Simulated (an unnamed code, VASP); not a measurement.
# Two plane-wave programs on BN

The input INCAR:

```
  ALGO = Normal
  EDIFF = 1E-7
  EDIFFG = -0.04
  ENCUT = 1330
  GGA = PE
  GGA_COMPAT = False
  IBRION = 2
  ISIF = 3
  ISMEAR = 0
  LASPH = True
  LCHARG = False
  LREAL = False
  LWAVE = False
  NELM = 120
  NELMIN = 4
  NSW = 90
  PREC = Accurate
  SIGMA = 0.1
```

File KPOINTS:

```
k-points
0
Gamma
  8 8 8
```

POSCAR

```
BN
1.0
    0.0000000000      2.7311586800      2.9079228400
    1.3638167500      0.0000000000      2.9079228400
    1.3638167500      2.7311586800      0.0000000000
B N
1 1
Direct
    0.0000000000      0.0000000000      0.0000000000
    0.5000000000      0.5000000000      0.5000000000
```

Input for the unnamed code:

```yaml
crystal:
  lattice:
    - [0.0, 2.73115868, 2.90792284]
    - [1.36381675, 0.0, 2.90792284]
    - [1.36381675, 2.73115868, 0.0]
  atoms:
    - { symbol: B, position: [0.0, 0.0, 0.0] }
    - { symbol: "N", position: [0.5, 0.5, 0.5] }
basis:
  ecutwfc: 420
kpoints:
  mp_grid: { grid: [8, 8, 8] }
hamiltonian:
  xc: pbe
scf:
  occupations: { method: gaussian, width: 0.1 }
  lower_state_search: "off"
output:
  forces: true
  stress: true
  eigenvalues: true
relax:
  adjacent_minimum: "off"
  f_tol: 0.04
  max_steps: 70
  cell: { stress_tol: 0.4 }
```

Alike in both runs: task relaxation of cell and atoms; functional PBE; k mesh 8 × 8 × 8; occupations gaussian, width 0.1 eV; no spin polarisation.

|  | VASP | unnamed code |
| --- | --- | --- |
| version | VASP 6.6.1 | unnamed code |
| potentials or method | VASP PAW PBE potentials, release 64 (B_h, N_h), cutoff 1330 eV | scalar-relativistic, plane waves, PAW |
| valence electrons in the cell | 8 | 8 |

|  | VASP | unnamed code | unnamed code less VASP |
| --- | --- | --- | --- |
| gap on the k mesh at the Fermi level, each at its own relaxed structure (eV) | 3.79 | 3.83 | +0.040 |
| relaxed volume (Å³/atom) | 16.50 | 17.85 | +1.353 |
| relaxed length of the cell vector where the two differ most in proportion (Å) | 3.731 | 3.934 | +0.2030 |

One of these differences is far larger than is usual between the two programs; its cause wasn't traced.

Noted on VASP's run: the volume moved by over 15 %.

How long it took:

- unnamed code: 34 s of wall time on 1 thread of an Intel Xeon Platinum 8375C (Ice Lake), started by `dft run input.yaml --threads 1 --pin off --max-ram 2560MiB --backend cpu --events-out ev --progress --plain --runs-dir out`.

Each run was timed once on a shared host, so it is rough. The unnamed code's time covers its whole relaxation, of 15 steps. The unnamed code was a development build.
